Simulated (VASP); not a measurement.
Sb5S2:

```
Sb S
1.0
    -3.98676    3.98676    3.39067
     3.98676   -3.98676    3.39067
     3.98676    3.98676   -3.39067
Sb S
5 2
Direct
  0.67154 0.17821 0.84975
  0.32846 0.82179 0.15025
  0.82179 0.67154 0.49332
  0.17821 0.32846 0.50668
  0.00000 0.00000 0.00000
  0.25000 0.75000 0.50000
  0.75000 0.25000 0.50000
```

The cell was generated, and may not be a known phase.

```yaml
Program: VASP 6.6.1
Task: relaxation of cell and atoms
Functional: PBE
Potentials_or_basis: VASP PAW PBE potentials, release 64 (Sb, S)
Cutoff: 500 eV
k_mesh: 3 × 3 × 3
Occupations: gaussian, width 0.2 eV
Spin: no spin polarisation
```

At the start: pressure 0.8 GPa; volume 30.80 Å³/atom.

Q: Where does the relaxation end?

A: Over 18 steps the energy falls by 133.2 meV/atom and the volume is 26.45 Å³/atom (-14.1 %); space group I4/m (No. 87, to 0.1 Å) before and after.

The path:
| step | energy change (eV) | largest force (eV/Å) | pressure (GPa) | volume (Å³) |
| --- | --- | --- | --- | --- |
| 1 | 0.0000 | 1.1788 | 0.84 | 215.57 |
| 2 | -0.3117 | 0.5216 | -1.70 | 220.52 |
| 3 | -0.3464 | 0.2761 | -2.54 | 222.48 |
| 4 | -0.5431 | 0.3055 | -0.80 | 208.30 |
| 5 | -0.5495 | 0.3160 | -0.32 | 205.41 |
| 6 | -0.6232 | 0.3994 | 0.28 | 200.71 |
| 7 | -0.6627 | 0.5943 | 1.54 | 193.25 |
| 8 | -0.7022 | 0.5417 | 1.06 | 193.33 |
| 9 | -0.7704 | 0.4446 | -0.22 | 193.52 |
| 10 | -0.7781 | 0.4287 | -0.74 | 193.59 |
| 11 | -0.8257 | 0.3737 | -0.68 | 191.53 |
| 12 | -0.9012 | 0.2569 | -0.27 | 185.45 |
| 13 | -0.9031 | 0.2490 | -0.15 | 184.24 |
| 14 | -0.9152 | 0.1849 | 0.24 | 183.27 |
| 15 | -0.9204 | 0.1088 | 0.72 | 182.11 |
| 16 | -0.9282 | 0.0771 | 0.39 | 183.31 |
| 17 | -0.9325 | 0.0541 | -0.12 | 185.26 |
| 18 | -0.9325 | 0.0539 | -0.09 | 185.12 |

Final structure:
```
CELL_PARAMETERS angstrom
-3.80600 3.80600 3.19495
3.80600 -3.80600 3.19495
3.80600 3.80600 -3.19495
ATOMIC_POSITIONS crystal
Sb 0.66658 0.23218 0.89876
Sb 0.33342 0.76782 0.10124
Sb 0.76782 0.66658 0.43440
Sb 0.23218 0.33342 0.56560
Sb 0.00000 0.00000 0.00000
S 0.25000 0.75000 0.50000
S 0.75000 0.25000 0.50000
```

Caveat: the k points lie up to 0.43 Å⁻¹ apart in the final cell, too coarse for converged energies and pressures of a metal; an odd number of electrons without spin polarisation forces a metal; a magnetic or distorted state may lie lower; the relaxation stopped at a loose force limit of 0.08 eV/Å, so its end isn't a converged minimum.

Run time: the PBE cell relaxation behind this (7 atoms in its input) took 14 min on one MPI rank of Intel Xeon (Emerald Rapids). Launch command: `mpirun -np 1 vasp_std > vasp.out`. The host was shared, so the time is rough.
